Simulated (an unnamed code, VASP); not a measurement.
Na2BrCl in VASP and in the unnamed code

Contents of INCAR:

```
SYSTEM = Na2BrCl
PREC = Accurate
ENCUT = 520
EDIFF = 1E-6
ISMEAR = 0
SIGMA = 0.05
LREAL = .False.
LASPH = .True.
NELM = 100
ALGO = Normal
ISIF = 2
LWAVE = .False.
LCHARG = .False.
GGA = CA
NBANDS = 22
```

Contents of KPOINTS:

```
Automatic mesh
0
Gamma
  9 9 9
  0 0 0
```

POSCAR

```
Na2BrCl
1.0
    2.0995769492      1.2121913168      5.8310786445
   -2.0995769492      1.2121913168      5.8310786445
    0.0000000000     -2.4243826336      5.8310786445
Na Br Cl
2 1 1
Direct
    0.2545086910      0.2545086910      0.2545086910
    0.7454913090      0.7454913090      0.7454913090
    0.5000000000      0.5000000000      0.5000000000
    0.0000000000      0.0000000000      0.0000000000
```

Input for the unnamed code:

```yaml
crystal:
  lattice:
    - [2.0995769492, 1.2121913168, 5.8310786445]
    - [-2.0995769492, 1.2121913168, 5.8310786445]
    - [0.0, -2.4243826336, 5.8310786445]
  atoms:
    - { symbol: Na, position: [0.254508691, 0.254508691, 0.254508691] }
    - { symbol: Na, position: [0.745491309, 0.745491309, 0.745491309] }
    - { symbol: Br, position: [0.5, 0.5, 0.5] }
    - { symbol: Cl, position: [0.0, 0.0, 0.0] }
basis:
  ecutwfc: 420
kpoints:
  mp_grid: { grid: [9, 9, 9] }
hamiltonian:
  xc: lda
scf:
  occupations: { method: gaussian, width: 0.05 }
output:
  forces: true
  stress: true
  eigenvalues: true
```

Alike in both runs: task single point; functional LDA; k mesh 9 × 9 × 9; occupations gaussian, width 0.05 eV; no spin polarisation.

```csv
,VASP,unnamed code
version,VASP 6.6.1,unnamed code
potentials or method,"VASP PAW LDA potentials, release 64 (Na_pv, Br, Cl)","scalar-relativistic, plane waves, PAW"
plane-wave cutoff (eV),520,420
valence electrons in the cell,28,32
```

VASP gave:

- gap on the k mesh at the Fermi level (eV): 4.05
- least direct gap on the mesh (eV): 4.05
- pressure (GPa): -0.1
- traceless stress, the component that is largest in VASP (GPa): 1.82
- rms of the force components (eV/Å): 0.011

Q: Which values does the unnamed code return?

A: gap on the k mesh at the Fermi level (eV): 4.05; least direct gap on the mesh (eV): 4.05; pressure (GPa): -0.1; traceless stress, the component that is largest in VASP (GPa): 1.83; rms of the force components (eV/Å): 0.011.

LDA's correlation is that of Perdew and Zunger in VASP and of Perdew and Wang (1992) in the unnamed code. Atom by atom the forces differ by 0.000 eV/Å (rms over components). VASP's potentials hold 28 valence electrons a cell and the unnamed code's 32, so a difference there can come from the potentials and not from the codes.
